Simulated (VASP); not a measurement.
Set up this calculation in VASP 6.6.1, as the native input.

```yaml
Task: relaxation of cell and atoms
Functional: PBE
Potentials_or_basis: VASP PAW PBE potentials, release 64 (Be)
Cutoff: 600 eV
k_mesh: 22 × 22 × 22
Occupations: fermi-dirac, width 0.08 eV
Spin: no spin polarisation
Target_pressure: 11 GPa
Dipole_correction: no
Further_INCAR_settings: ALGO = Normal; EDIFF = 1e-06; IBRION = 2; EDIFFG = -0.005; NSW = 32; ISIF = 3
```

The structure of Be lies in POSCAR:

```
Be
1.0
   -1.2182898851      1.2182898851      1.2182898851
    1.2182898851     -1.2182898851      1.2182898851
    1.2182898851      1.2182898851     -1.2182898851
Be
1
Direct
    0.0000000000      0.0000000000      0.0000000000
```

This isn't the form of Be at room conditions, which is hcp.

The input as run:

INCAR

```
SYSTEM = Be
PREC = Accurate
ENCUT = 600
EDIFF = 1E-6
ISMEAR = -1
SIGMA = 0.08
LREAL = .FALSE.
LASPH = .TRUE.
NELM = 100
ALGO = Normal
ISIF = 3
LWAVE = .FALSE.
LCHARG = .FALSE.
GGA = PE
IBRION = 2
NSW = 32
EDIFFG = -0.005
PSTRESS = 110.0
```

KPOINTS

```
regular mesh
0
G
  22 22 22
  0 0 0
```

Potentials or basis: VASP PAW PBE potentials, release 64 (Be).

Run with:

```bash
$ cat potpaw_PBE.64/Be/POTCAR > POTCAR
$ mpirun -np 1 vasp_std > vasp.out
```

It gave:

```
Relaxed volume                                             : 7.24 Å³/atom
Relaxed cell                                               : a = 2.111 Å, b = 2.111 Å, c = 2.111 Å, α = 109.47°, β = 109.47°, γ = 109.47°
Space group after relaxing (to 0.1 Å)                      : Im-3m (No. 229)
Energy change on relaxing (the run minimises the enthalpy) : -0.7 meV/atom
Ionic steps                                                : 2
Pressure after relaxing                                    : 11.0 GPa
Band gap on the k mesh                                     : zero (bands 1 and 2 overlap by 5.62 eV)
```

Caveat: the cell is relaxed towards a set pressure, so the run minimises the enthalpy, not the energy.

Wall time 17 s on 1 thread of Oxide Virtual Turin-like Processor, on a shared host, peak memory 0.09 GiB.
